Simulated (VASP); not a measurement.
# AlP in VASP: further runs, part 2 of 2

VASP 6.6.1. The steps go on from the part before.

## Step 4: Single point, PBE+D3(BJ) (layers slid over each other)

INCAR reads:

```
SYSTEM = AlP
  PREC = Accurate
  ENCUT = 400
  EDIFF = 1E-6
  ISMEAR = 0
  SIGMA = 0.05
  LREAL = .False.
  LASPH = .True.
  NELM = 120
  ALGO = Normal
  ISIF = 2
  LWAVE = .False.
  LCHARG = .False.
  LDIPOL = .True.
  IDIPOL = 3
  DIPOL = 0.5 0.5 0.357
  GGA = PE
  IVDW = 12
  NBANDS = 16
  GGA_COMPAT = .False.
  NELMDL = -8
```

KPOINTS reads:

```
regular mesh
0
Gamma
  9 9 1
  0 0 0
```

POSCAR reads:

```
AlP
1.0
    3.9268568308      0.0000000000      0.0000000000
   -1.9634284154      3.4007577725      0.0000000000
    0.0000000000      0.0000000000     17.5035491357
Al P
2 2
Direct
    0.3333333333      0.6666666667      0.2570907172
    0.4444444444      0.5555555556      0.4571515471
    0.6666666667      0.3333333333      0.2571921005
    0.7777777778      0.2222222222      0.4572529305
```

Potentials or basis: VASP PAW PBE potentials, release 64 (Al, P).

Started as:

```
$ cat potpaw_PBE.64/Al/POTCAR potpaw_PBE.64/P/POTCAR > POTCAR
$ mpirun -np 1 vasp_std > vasp.out
```

OUTCAR:

```text
SYSTEM = AlP
   PREC = Accurate
   ENCUT = 400
   EDIFF = 1E-6
   ISMEAR = 0
   LREAL = .False.
   LASPH = .True.
   NELM = 120
   ISIF = 2
   GGA = PE
   IVDW = 12
   NELMDL = -8
 IVDW          = 12

 ion  position               nearest neighbor table
   1  0.333  0.667  0.257-   3 2.27   3 2.27   3 2.27
   2  0.444  0.556  0.457-   4 2.27   4 2.27   4 2.27
   3  0.667  0.333  0.257-   1 2.27   1 2.27   1 2.27
   4  0.778  0.222  0.457-   2 2.27   2 2.27   2 2.27

  LATTYP: Found a hexagonal cell.
 ALAT       =     3.9268568308
 C/A-ratio  =     4.4573942697

  Lattice vectors:

 A1 = (   3.9268568308,   0.0000000000,   0.0000000000)
 A2 = (  -1.9634284154,   3.4007577725,   0.0000000000)
 A3 = (   0.0000000000,   0.0000000000,  17.5035491357)

Analysis of symmetry for initial positions (statically):
=====================================================================
 Subroutine PRICEL returns:
 Original cell was already a primitive cell.

 Routine SETGRP: Setting up the symmetry group for a
 hexagonal supercell.

 Subroutine GETGRP returns: Found  2 space group operations
 (whereof  2 operations were pure point group operations)
 out of a pool of 24 trial point group operations.

The static configuration has the point symmetry C_1h.

Analysis of symmetry for dynamics (positions and initial velocities):
=====================================================================
 Subroutine PRICEL returns:
 Original cell was already a primitive cell.

 Routine SETGRP: Setting up the symmetry group for a
 hexagonal supercell.

 Subroutine GETGRP returns: Found  2 space group operations
 (whereof  2 operations were pure point group operations)
 out of a pool of 24 trial point group operations.

The dynamic configuration has the point symmetry C_1h.

 Subroutine INISYM returns: Found  2 space group operations
 (whereof  2 operations are pure point group operations),
 and found     1 'primitive' translations

----------------------------------------------------------------------------------------

                                     Primitive cell

  volume of cell :     233.7475

  direct lattice vectors                    reciprocal lattice vectors
     3.926856831  0.000000000  0.000000000     0.254656598  0.147026055  0.000000000
    -1.963428415  3.400757772  0.000000000     0.000000000  0.294052110  0.000000000
     0.000000000  0.000000000 17.503549136     0.000000000  0.000000000  0.057131270

  length of vectors
     3.926856831  3.926856831 17.503549136     0.294052110  0.294052110  0.057131270

  position of ions in fractional coordinates (direct lattice)
     0.333333333  0.666666667  0.257090717
     0.444444444  0.555555556  0.457151547
     0.666666667  0.333333333  0.257192100
     0.777777778  0.222222222  0.457252930

  ion indices of the primitive-cell ions
   primitive index   ion index
                 1           1
                 2           2
                 3           3
                 4           4

----------------------------------------------------------------------------------------
[... 49 lines left out ...]
 -0.222222 -0.444444  0.000000      4.000000
  0.444444  0.333333  0.000000      4.000000
   k-points           NKPTS =     25   k-points in BZ     NKDIM =     25   number of bands    NBANDS=     16
   number of dos      NEDOS =    301   number of ions     NIONS =      4
   total plane-waves  NPLWV =  94080
   dimension x,y,z NGX =    28 NGY =   28 NGZ =  120
   dimension x,y,z NGXF=    56 NGYF=   56 NGZF=  240
   ions per type =               2   2
   NGX,Y,Z   is equivalent  to a cutoff of  11.85, 11.85, 11.40 a.u.
   NGXF,Y,Z  is equivalent  to a cutoff of  23.71, 23.71, 22.79 a.u.
 SYSTEM =  AlP
   PREC   = accura    normal or accurate (medium, high low for compatibility)
   ISTART =      0    job   : 0-new  1-cont  2-samecut
   ICHARG =      2    charge: 1-file 2-atom 10-const
   ISPIN  =      1    spin polarized calculation?
   LNONCOLLINEAR =      F non collinear calculations
   LSORBIT =      F    spin-orbit coupling
   LASPH  =      T    aspherical Exc in radial PAW
   ENCUT  =  400.0 eV  29.40 Ry    5.42 a.u.   6.40  6.40 28.54*2*pi/ulx,y,z
   NELM   =    120;   NELMIN=  2; NELMDL= -8     # of ELM steps
   EDIFF  = 0.1E-05   stopping-criterion for ELM
   LREAL  =      F    real-space projection
   EDIFFG = 0.1E-04   stopping-criterion for IOM
   NSW    =      0    number of steps for IOM
   IBRION =     -1    ionic relax: 0-MD 1-quasi-New 2-CG
   NFREE  =      0    steps in history (QN), initial steepest desc. (CG)
   ISIF   =      2    stress and relaxation
   ISYM   =      2    0-nonsym 1-usesym 2-fastsym
   POTIM  = 0.5000    time-step for ionic-motion
   TEBEG  =    0.0;   TEEND  =   0.0 temperature during run
   PSTRESS=    0.0 pullay stress
   NELECT =      16.0000    total number of electrons
   NUPDOWN=      -1.0000    fix difference up-down
   EMIN   =  10.00;   EMAX   =-10.00  energy-range for DOS
   EFERMI =   0.00;   METHOD = LEGACY
   ISMEAR =     0;   SIGMA  =   0.05  broadening in eV -4-tet -1-fermi 0-gaus
   EFERMI_NEDOS =   21; number of points for ismear=-14 and -15
   IALGO  =     38    algorithm
   IMIX   =      4    mixing-type and parameters
     AMIX     =   0.40;   BMIX     =  1.00
     AMIX_MAG =   1.60;   BMIX_MAG =  1.00
  volume/ion in A,a.u.               =      58.44       394.35
  Fermi-wavevector in a.u.,A,eV,Ry     =   0.669678  1.265507  6.101781  0.448468
  Thomas-Fermi vector in A             =   1.744965
   LORBIT       =      0    0 simple, 1 ext, 2 COOP (PROOUT), +10 PAW based schemes
   GGA     = PE    functional components
   LHFCALC =     F    Hartree Fock is set to
   AEXX    =    0.0000 exact exchange contribution
   IVDW    =    12    specifies the selected vdW correction
   LEPSILON=     F    determine dielectric tensor
   LRPA    =     F    only Hartree local field effects (RPA)
 non-spin polarized calculation
 Gauss-broadening in eV      SIGMA  =   0.05
  energy-cutoff  :      400.00
  volume of cell :      233.75
 maximum number of plane-waves:      4285
 NGX is ok and might be reduce to    28
   NGX = 13   NGY = 13   NGZ = 57

 dipolmoment           0.000000      0.000000     -0.000020 electrons x Angstroem

 number of electron      15.9999999 magnetization

 dipolmoment           0.000000      0.000000      0.006972 electrons x Angstroem

 Free energy of the ion-electron system (eV)
  ---------------------------------------------------
  ext. energy  EPLUGINS =         0.00000000
  ---------------------------------------------------
  free energy    TOTEN  =       -18.44523478 eV

  energy without entropy =      -18.44523478  energy(sigma->0) =      -18.44523478

 E-fermi :  -1.0974     XC(G=0):  -4.0877

 val. band max:       -1.3689644814   @ k =   0.3333   0.3333   0.0000
 cond. band min:      -0.2425636865   @ k =   0.4444   0.1111   0.0000
 fundamental gap:      1.1264007949
 Fermi energy:        -1.0974142862

 k-point     1 :       0.0000    0.0000    0.0000
  band No.  band energies     occupation
      1     -12.7933      2.00000
      2     -12.3814      2.00000
      3      -4.7865      2.00000
      4      -3.0050      2.00000
      5      -2.9916      2.00000
      6      -2.8670      2.00000
[... 433 lines left out ...]
      3      -7.2486      2.00000
      4      -6.8020      2.00000
      5      -5.2631      2.00000
      6      -4.9134      2.00000
[... 8 lines left out ...]
     15       4.9506      0.00000
     16       5.2083      0.00000

 [... further k-points ...]

------------------------ aborting loop because EDIFF is reached ----------------------------------------

 vacuum level on the upper side and lower side of the slab       (xc-potential included)        -0.106        -0.194

 Edisp (eV)   -0.75375

 E8    (eV) :    -0.3244

  FORCE on cell =-STRESS in cart. coord.  units (eV):
  Direction    XX          YY          ZZ          XY          YZ          ZX
  --------------------------------------------------------------------------------------
  -------------------------------------------------------------------------------------
  Total      -0.24654    -0.39990     1.29378    -0.13281    -0.61974     1.07341
  in kB      -1.68989    -2.74106     8.86797    -0.91033    -4.24786     7.35752
  external pressure =        1.48 kB  Pullay stress =        0.00 kB

 VOLUME and BASIS-vectors are now :
 -----------------------------------------------------------------------------
  energy-cutoff  :      400.00
  volume of cell :      233.75
      direct lattice vectors                 reciprocal lattice vectors
     3.926856831  0.000000000  0.000000000     0.254656598  0.147026055  0.000000000
    -1.963428415  3.400757772  0.000000000     0.000000000  0.294052110  0.000000000
     0.000000000  0.000000000 17.503549136     0.000000000  0.000000000  0.057131270

 POSITION                                       TOTAL-FORCE (eV/Angst)
 -----------------------------------------------------------------------------------
     -0.00000      2.26717      4.50000         0.104067     -0.060083     -0.084328
      0.65448      1.88931      8.00177        -0.015687      0.009057      0.054004
      1.96343      1.13359      4.50177        -0.410591      0.237055     -0.290512
      2.61790      0.75572      8.00355         0.322211     -0.186028      0.320836
 -----------------------------------------------------------------------------------
    total drift:                               -0.000013      0.000008     -0.000294

  FREE ENERGIE OF THE ION-ELECTRON SYSTEM (eV)
  ---------------------------------------------------
  free  energy   TOTEN  =       -19.1989884133 eV

  energy  without entropy=      -19.1989884133  energy(sigma->0) =      -19.19898841

 vacuum level on the upper side and lower side of the slab         3.481         3.392
```

Run time: 1.9 min. Hardware: 1 thread of Intel Xeon 8481C, shared host; peak memory 0.31 GiB.

What came out:

```yaml
Free_energy: -19.1990 eV
Largest_force: 0.556 eV/Å
Band_gap_on_the_k_mesh: 1.13 eV (least direct gap 1.16 eV)
Dispersion_energy_per_atom: -0.188 eV
```

Forces in eV/Å, atoms in the order of the input:
```
Al   0.104 -0.060 -0.084
Al  -0.016  0.009  0.054
P   -0.411  0.237 -0.291
P    0.322 -0.186  0.321
```

Levels at points of the mesh, in eV from the valence-band top:
| k point | band 4 | band 5 | band 6 | band 7 | band 8 | band 9 | band 10 | band 11 | band 12 | band 13 |
| --- | --- | --- | --- | --- | --- | --- | --- | --- | --- | --- |
| (0.00, 0.00, 0.00) | -1.64 | -1.62 | -1.50 | -1.43 | -1.43 | 1.42 | 2.36 | 3.79 | 3.85 | 4.00 |

Caveat: the cell differs from its parent crystal (layers slid over each other).

## Step 5: Single point, PBE+D3(BJ) (layers slid over each other)

INCAR reads:

```
SYSTEM = AlP
ALGO = Normal ; DIPOL = 0.5 0.5 0.391
EDIFF = 1E-6 ; ENCUT = 400
GGA = PE ; GGA_COMPAT = .False.
IDIPOL = 3 ; ISIF = 2
ISMEAR = 0 ; IVDW = 12
LASPH = .True. ; LCHARG = .True.
LDIPOL = .True. ; LELF = .True.
LREAL = .False. ; LVACPOTAV = .True.
LVHAR = .True. ; LWAVE = .False.
NBANDS = 16 ; NELM = 120
NELMDL = -8 ; PREC = Accurate
SIGMA = 0.05
```

KPOINTS reads:

```
k-points
0
Gamma
  9 9 1
  0 0 0
```

POSCAR reads:

```
AlP
1.0
    3.9268568308      0.0000000000      0.0000000000
   -1.9634284154      3.4007577725      0.0000000000
    0.0000000000      0.0000000000     17.5035491357
Al P
2 2
Direct
    0.3333333333      0.6666666667      0.2570907172
    1.2222222222     -0.2222222222      0.5257090717
    0.6666666667      0.3333333333      0.2571921005
    1.5555555556     -0.5555555556      0.5258104550
```

Started as:

```
$ cat potpaw_PBE.64/Al/POTCAR potpaw_PBE.64/P/POTCAR > POTCAR
$ mpirun -np 1 vasp_std > vasp.out
```

Run time: 96 s. Hardware: 1 thread of Intel Xeon 8481C, shared host; peak memory 0.31 GiB.

The run converged. Its results:

```yaml
Free_energy: -19.2711 eV
Largest_force: 0.039 eV/Å
Band_gap_on_the_k_mesh: 2.08 eV (least direct gap 2.21 eV)
Dispersion_energy_per_atom: -0.153 eV
```

Forces in eV/Å, atoms in the order of the input:
```
Al   0.002 -0.001  0.035
Al   0.004 -0.003 -0.033
P    0.020 -0.011  0.023
P   -0.026  0.015 -0.025
```

Levels at points of the mesh, in eV from the valence-band top:
| k point | band 4 | band 5 | band 6 | band 7 | band 8 | band 9 | band 10 | band 11 | band 12 | band 13 |
| --- | --- | --- | --- | --- | --- | --- | --- | --- | --- | --- |
| (0.00, 0.00, 0.00) | -1.77 | -1.08 | -1.08 | -1.07 | -1.06 | 2.08 | 2.47 | 4.27 | 4.42 | 4.43 |

Caveat: the cell differs from its parent crystal (layers slid over each other).

## Step 6: Single point, PBE+D3(BJ) (layers slid over each other)

INCAR reads:

```
SYSTEM = AlP
ALGO = Normal
DIPOL = 0.5 0.5 0.372
EDIFF = 1E-6
ENCUT = 400
GGA = PE
GGA_COMPAT = .FALSE.
IDIPOL = 3
ISIF = 2
ISMEAR = 0
IVDW = 12
LASPH = .TRUE.
LCHARG = .TRUE.
LDIPOL = .TRUE.
LELF = .TRUE.
LREAL = .FALSE.
LVACPOTAV = .TRUE.
LVHAR = .TRUE.
LWAVE = .FALSE.
NBANDS = 16
NELM = 120
NELMDL = -8
PREC = Accurate
SIGMA = 0.05
```

KPOINTS reads:

```
k-points
0
G
  9 9 1
  0 0 0
```

POSCAR reads:

```
AlP
1.0
    3.9268568308      0.0000000000      0.0000000000
   -1.9634284154      3.4007577725      0.0000000000
    0.0000000000      0.0000000000     17.5035491357
Al P
2 2
Direct
    0.3333333333      0.6666666667      0.2570907172
    0.7777777778      0.2222222222      0.4868598078
    0.6666666667      0.3333333333      0.2571921005
    1.1111111111     -0.1111111111      0.4869611911
```

Potentials or basis: VASP PAW PBE potentials, release 64 (Al, P).

Started as:

```
$ cat potpaw_PBE.64/Al/POTCAR potpaw_PBE.64/P/POTCAR > POTCAR
$ mpirun -np 1 vasp_std > vasp.out
```

It took 99 s on 1 thread of Intel Xeon 8481C, shared host; peak memory 0.31 GiB.

The run converged. Its results:

| Property | Result |
| --- | --- |
| Free energy | -19.3886 eV |
| Largest force | 0.156 eV/Å |
| Band gap on the k mesh | 2.01 eV (least direct gap 2.03 eV) |
| Dispersion energy per atom | -0.171 eV |

Forces on the atoms (eV/Å):
```
Al  -0.034  0.020  0.123
Al  -0.026  0.015 -0.153
P    0.049 -0.028  0.041
P    0.012 -0.007 -0.012
```

Levels at points of the mesh, in eV from the valence-band top:
| k point | band 4 | band 5 | band 6 | band 7 | band 8 | band 9 | band 10 | band 11 | band 12 | band 13 |
| --- | --- | --- | --- | --- | --- | --- | --- | --- | --- | --- |
| (0.00, 0.00, 0.00) | -1.47 | -1.13 | -1.13 | -0.98 | -0.97 | 2.13 | 2.55 | 4.34 | 4.35 | 4.41 |

Caveat: the cell differs from its parent crystal (layers slid over each other).

## Step 7: Overview

| cell | gap on the mesh (eV) | largest force (eV/Å) |
| --- | --- | --- |
| as given, atomic positions A | 2.20 | 0.03 |
| as given, atomic positions B | 2.02 | 0.14 |
| as given, atomic positions C | 1.13 | 0.56 |
| as given, atomic positions D | 2.08 | 0.04 |
| as given, atomic positions E | 2.01 | 0.16 |

Alike in all rows: task single point; level PBE+D3(BJ); potentials or basis VASP PAW PBE potentials, release 64 (Al, P); no spin polarisation; k mesh 9 × 9 × 1; cutoff (eV) 400; smearing gaussian 0.05 eV.

Total energies depend on the potentials used, so only differences within one code and one set of settings carry meaning.
